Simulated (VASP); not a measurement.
Runs of VASP 6.6.1 on InGa3Se2. The structure is that of space group P6/mmm (No. 191), or close to it. The cells are those of the table. The cell was generated, and may not be a known phase.

```tsv
task	cell	k mesh	cutoff (eV)	gap on the mesh (eV)	pressure (GPa)	relaxed volume (Å³/atom)
relaxation of cell and atoms	relaxed from a = 6.543, b = 6.543, c = 3.628 Å, angles 90.0, 90.0, 120.0°, 6 atoms	3 × 3 × 6	600	none	0.0	25.25
single point	a = 6.360, b = 6.360, c = 4.313 Å, angles 90.0, 90.0, 120.0°, 6 atoms	3 × 3 × 6	520	none	(a)	-
single point	a = 6.543, b = 6.543, c = 3.628 Å, angles 90.0, 90.0, 120.0°, 6 atoms	3 × 3 × 6	520	none	7.7	-
relaxation of cell and atoms	relaxed from a = 6.360, b = 6.360, c = 4.313 Å, angles 90.0, 90.0, 120.0°, 6 atoms	6 × 6 × 10	600	none	0.0	24.61
single point	a = 6.199, b = 6.199, c = 4.436 Å, angles 90.0, 90.0, 120.0°, 6 atoms	6 × 6 × 10	520	none	0.0	-
```

Alike in all rows: level PBE; potentials or basis VASP PAW PBE potentials, release 64 (In_d, Ga_d, Se); no spin polarisation; smearing gaussian 0.1 eV.

Q: Fill in the values left out.

A: (a) 0.1.

Caveats: some runs use coarse meshes; spin-orbit coupling is left out, which moves the levels of the heavy elements; a cell axis changed by over 15 % at a fixed basis, so the end point is rough (at least some runs).

A k mesh can miss the band edges, and the runs leave out spin-orbit coupling on Ga, In, Se.

A gap of «none» marks levels without a gap at the run's occupations.

Wall-clock times with 6 atoms in the input: PBE single point (3 runs), 1.8 to 10 min each; PBE cell relaxation (2 runs), 15 to 44 min each. They ran on one MPI rank of virtual AMD Turin. Launch command: `mpirun -np 1 vasp_std > vasp.out`. This isn't a like-for-like benchmark. The hosts were shared with other jobs, which can slow a run.
